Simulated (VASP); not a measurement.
# C in VASP: notebook

C is run at these levels: PBE+D3(BJ); tasks: single point.

All numbers are computed with VASP 6.6.1; they aren't measurements. Logs are shortened: lines on timing, memory, paths and dates and some standing lists are left out, and cuts for length are marked.

## (1) The cell of the first run

The cell holds a slab with vacuum, 2 atoms: a = 2.466 Å, b = 2.466 Å, c = 17.500 Å, α = 90.00°, β = 90.00°, γ = 120.00°.

## (2) Single point, PBE+D3(BJ)

Contents of INCAR:

```
SYSTEM = C
PREC     = Accurate       ! precision mode
ENCUT    = 520            ! plane-wave cutoff, eV
EDIFF    = 1E-6           ! SCF threshold, eV
ISMEAR   = 0              ! smearing method
SIGMA    = 0.1            ! smearing width, eV
LREAL    = .FALSE.        ! projectors in reciprocal space
LASPH    = .TRUE.         ! aspherical terms in the spheres
NELM     = 120            ! most SCF steps
ALGO     = Normal         ! electronic algorithm
ISIF     = 2              ! what is computed and relaxed
LWAVE    = .FALSE.        ! write WAVECAR
LCHARG   = .TRUE.         ! write CHGCAR
LDIPOL   = .TRUE.       
IDIPOL   = 3            
DIPOL    = 0.5 0.5 0.257
GGA      = PE             ! functional
IVDW     = 12             ! dispersion correction
LELF     = .TRUE.         ! ELF
LVHAR    = .TRUE.       
LVACPOTAV= .TRUE.       
NBANDS   = 11             ! bands
GGA_COMPAT= .FALSE.      
NELMDL   = -8
```

Contents of KPOINTS:

```
regular mesh
0
G
  15 15 1
  0 0 0
```

Contents of POSCAR:

```
C
1.0
    2.4657005786      0.0000000000      0.0000000000
   -1.2328502893      2.1353593392      0.0000000000
    0.0000000000      0.0000000000     17.5000000000
C
2
Direct
    0.3333333333      0.6666666667      0.2571428571
    0.6666666667      0.3333333333      0.2571428571
```

Potentials or basis: VASP PAW PBE potentials, release 64 (C).

On the command line:

```bash
$ cat potpaw_PBE.64/C/POTCAR > POTCAR
$ mpirun -np 1 vasp_std > vasp.out
```

OUTCAR:

```text
SYSTEM = C
   PREC = Accurate
   ENCUT = 520
   EDIFF = 1E-6
   ISMEAR = 0
   LREAL = .FALSE.
   LASPH = .TRUE.
   NELM = 120
   ISIF = 2
   GGA = PE
   IVDW = 12
   NELMDL = -8
 IVDW          = 12

 ion  position               nearest neighbor table
   1  0.333  0.667  0.257-   2 1.42   2 1.42   2 1.42
   2  0.667  0.333  0.257-   1 1.42   1 1.42   1 1.42

  LATTYP: Found a hexagonal cell.
 ALAT       =     2.4657005786
 C/A-ratio  =     7.0973743332

  Lattice vectors:

 A1 = (   2.4657005786,   0.0000000000,   0.0000000000)
 A2 = (  -1.2328502893,   2.1353593392,   0.0000000000)
 A3 = (   0.0000000000,   0.0000000000,  17.5000000000)

Analysis of symmetry for initial positions (statically):
=====================================================================
 Subroutine PRICEL returns:
 Original cell was already a primitive cell.

 Routine SETGRP: Setting up the symmetry group for a
 hexagonal supercell.

 Subroutine GETGRP returns: Found 24 space group operations
 (whereof 12 operations were pure point group operations)
 out of a pool of 24 trial point group operations.

The static configuration has the point symmetry C_6v.
 The point group associated with its full space group is D_6h.

Analysis of symmetry for dynamics (positions and initial velocities):
=====================================================================
 Subroutine PRICEL returns:
 Original cell was already a primitive cell.

 Routine SETGRP: Setting up the symmetry group for a
 hexagonal supercell.

 Subroutine GETGRP returns: Found 24 space group operations
 (whereof 12 operations were pure point group operations)
 out of a pool of 24 trial point group operations.

The dynamic configuration has the point symmetry C_6v.
 The point group associated with its full space group is D_6h.

 Subroutine INISYM returns: Found 24 space group operations
 (whereof 12 operations are pure point group operations),
 and found     1 'primitive' translations

----------------------------------------------------------------------------------------

                                     Primitive cell

  volume of cell :      92.1402

  direct lattice vectors                    reciprocal lattice vectors
     2.465700579  0.000000000  0.000000000     0.405564248  0.234152628  0.000000000
    -1.232850289  2.135359339  0.000000000     0.000000000  0.468305255  0.000000000
     0.000000000  0.000000000 17.500000000     0.000000000  0.000000000  0.057142857

  length of vectors
     2.465700579  2.465700579 17.500000000     0.468305255  0.468305255  0.057142857
[... 95 lines left out ...]
   EFERMI =   0.00;   METHOD = LEGACY
   ISMEAR =     0;   SIGMA  =   0.10  broadening in eV -4-tet -1-fermi 0-gaus
   EFERMI_NEDOS =   21; number of points for ismear=-14 and -15
   IALGO  =     38    algorithm
   IMIX   =      4    mixing-type and parameters
     AMIX     =   0.40;   BMIX     =  1.00
     AMIX_MAG =   1.60;   BMIX_MAG =  1.00
  volume/ion in A,a.u.               =      46.07       310.90
  Fermi-wavevector in a.u.,A,eV,Ry     =   0.724917  1.369895  7.149928  0.525505
  Thomas-Fermi vector in A             =   1.815508
   LORBIT       =      0    0 simple, 1 ext, 2 COOP (PROOUT), +10 PAW based schemes
   GGA     = PE    functional components
   LHFCALC =     F    Hartree Fock is set to
   AEXX    =    0.0000 exact exchange contribution
   IVDW    =    12    specifies the selected vdW correction
   LEPSILON=     F    determine dielectric tensor
   LRPA    =     F    only Hartree local field effects (RPA)
 non-spin polarized calculation
 Gauss-broadening in eV      SIGMA  =   0.10
  energy-cutoff  :      520.00
  volume of cell :       92.14
 maximum number of plane-waves:      2521
   NGX =  9   NGY =  9   NGZ = 65

 dipolmoment           0.000000      0.000000      0.000264 electrons x Angstroem

 number of electron       7.9999999 magnetization

 dipolmoment           0.000000      0.000000     -0.000001 electrons x Angstroem

 Free energy of the ion-electron system (eV)
  ---------------------------------------------------
  ext. energy  EPLUGINS =         0.00000000
  ---------------------------------------------------
  free energy    TOTEN  =       -18.44896787 eV

  energy without entropy =      -18.44796486  energy(sigma->0) =      -18.44846636

 E-fermi :  -2.5270     XC(G=0):  -2.4658

 val. band max:       -2.5269565068   @ k =   0.3333   0.3333   0.0000
 cond. band min:      -2.5269565016   @ k =   0.3333   0.3333   0.0000
 fundamental gap:      0.0000000052
 Fermi energy:        -2.5269565046

 k-point     1 :       0.0000    0.0000    0.0000
  band No.  band energies     occupation
      1     -22.0523      2.00000
      2     -10.1465      2.00000
      3      -5.5729      2.00000
      4      -5.5729      2.00000
      5       0.7303      0.00000
      6       1.5604      0.00000
      7       1.9871      0.00000
      8       3.2758      0.00000
      9       3.8465      0.00000
     10       5.7808      0.00000
     11       5.7808      0.00000
[... 309 lines left out ...]
 k-point    24 :       0.4000    0.2000    0.0000
  band No.  band energies     occupation
      1     -16.2025      2.00000
      2     -15.2132      2.00000
      3     -11.3744      2.00000
      4      -4.0287      2.00000
      5      -1.2283      0.00000
      6       8.2834      0.00000
      7       8.7985      0.00000
      8       9.3760      0.00000
      9       9.6039      0.00000
     10      10.6303      0.00000
     11      11.1368      0.00000

 [... further k-points ...]

------------------------ aborting loop because EDIFF is reached ----------------------------------------

 Edisp (eV)   -0.17730

 E8    (eV) :    -0.0555

  FORCE on cell =-STRESS in cart. coord.  units (eV):
  Direction    XX          YY          ZZ          XY          YZ          ZX
  --------------------------------------------------------------------------------------
  -------------------------------------------------------------------------------------
  Total       0.08134     0.08134    -0.01159    -0.00000     0.00000     0.00000
  in kB       1.41442     1.41442    -0.20146    -0.00000     0.00000     0.00000
  external pressure =        0.88 kB  Pullay stress =        0.00 kB

 VOLUME and BASIS-vectors are now :
 -----------------------------------------------------------------------------
  energy-cutoff  :      520.00
  volume of cell :       92.14
      direct lattice vectors                 reciprocal lattice vectors
     2.465700579  0.000000000  0.000000000     0.405564248  0.234152628  0.000000000
    -1.232850289  2.135359339  0.000000000     0.000000000  0.468305255  0.000000000
     0.000000000  0.000000000 17.500000000     0.000000000  0.000000000  0.057142857

 POSITION                                       TOTAL-FORCE (eV/Angst)
 -----------------------------------------------------------------------------------
     -0.00000      1.42357      4.50000         0.000000     -0.000000      0.000000
      1.23285      0.71179      4.50000        -0.000000      0.000000      0.000000
 -----------------------------------------------------------------------------------
    total drift:                               -0.000000     -0.000000     -0.000014

  FREE ENERGIE OF THE ION-ELECTRON SYSTEM (eV)
  ---------------------------------------------------
  free  energy   TOTEN  =       -18.6262711577 eV

  energy  without entropy=      -18.6252681540  energy(sigma->0) =      -18.62576966

 vacuum level on the upper side and lower side of the slab         1.717         1.717
```

OSZICAR:

```text
N       E                     dE             d eps       ncg     rms          rms(c)
DAV:   1     0.515824425791E+02    0.51582E+02   -0.33236E+03   602   0.532E+02
DAV:   2    -0.147308196539E+02   -0.66313E+02   -0.57675E+02   815   0.127E+02
DAV:   3    -0.196732059968E+02   -0.49424E+01   -0.49253E+01   832   0.404E+01
[... 14 lines left out ...]
DAV:  18    -0.184489417132E+02   -0.93414E-04   -0.13021E-05   689   0.114E-02    0.395E-03
DAV:  19    -0.184489503594E+02   -0.86462E-05   -0.60457E-07   710   0.389E-03    0.292E-03
DAV:  20    -0.184489660542E+02   -0.15695E-04   -0.45177E-07   641   0.272E-03    0.782E-04
DAV:  21    -0.184489671695E+02   -0.11153E-05   -0.10741E-08   678   0.577E-04    0.279E-04
DAV:  22    -0.184489678664E+02   -0.69687E-06   -0.17383E-08   622   0.410E-04
   1 F= -.18626271E+02 E0= -.18625770E+02  d E =-.100300E-02
```

stdout:

```text
POSCAR found type information on POSCAR C
 POSCAR found :  1 types and       2 ions
 scaLAPACK will be used
 LDA part: xc-table for (Slater+PW92), standard interpolation
 POSCAR, INCAR and KPOINTS ok, starting setup
 FFT: planning ... GRIDC
 FFT: planning ... GRID_SOFT
 FFT: planning ... GRID
 WAVECAR not read
 entering main loop
 -----------------------------------------------------------------------------
|                                                                             |
|           W    W    AA    RRRRR   N    N  II  N    N   GGGG   !!!           |
|           W    W   A  A   R    R  NN   N  II  NN   N  G    G  !!!           |
|           W    W  A    A  R    R  N N  N  II  N N  N  G       !!!           |
|           W WW W  AAAAAA  RRRRR   N  N N  II  N  N N  G  GGG   !            |
|           WW  WW  A    A  R   R   N   NN  II  N   NN  G    G                |
|           W    W  A    A  R    R  N    N  II  N    N   GGGG   !!!           |
|                                                                             |
|     Did not find any points to average over, which means that no vacuum     |
|     field-free region was found. Please increase the size of  your cell     |
|     in the dimension of the dipole correction to obtain accurate            |
|     workfunction values.                                                    |
|                                                                             |
 -----------------------------------------------------------------------------
```

Wall time 35 s (1 thread of Intel Xeon 8481C, shared host); peak memory 0.2 GiB.

Results:

```
Free energy                : -18.6263 eV
Band gap on the k mesh     : zero (filled and empty bands touch)
Dispersion energy per atom : -0.089 eV
```

[end of part 1 of 2]
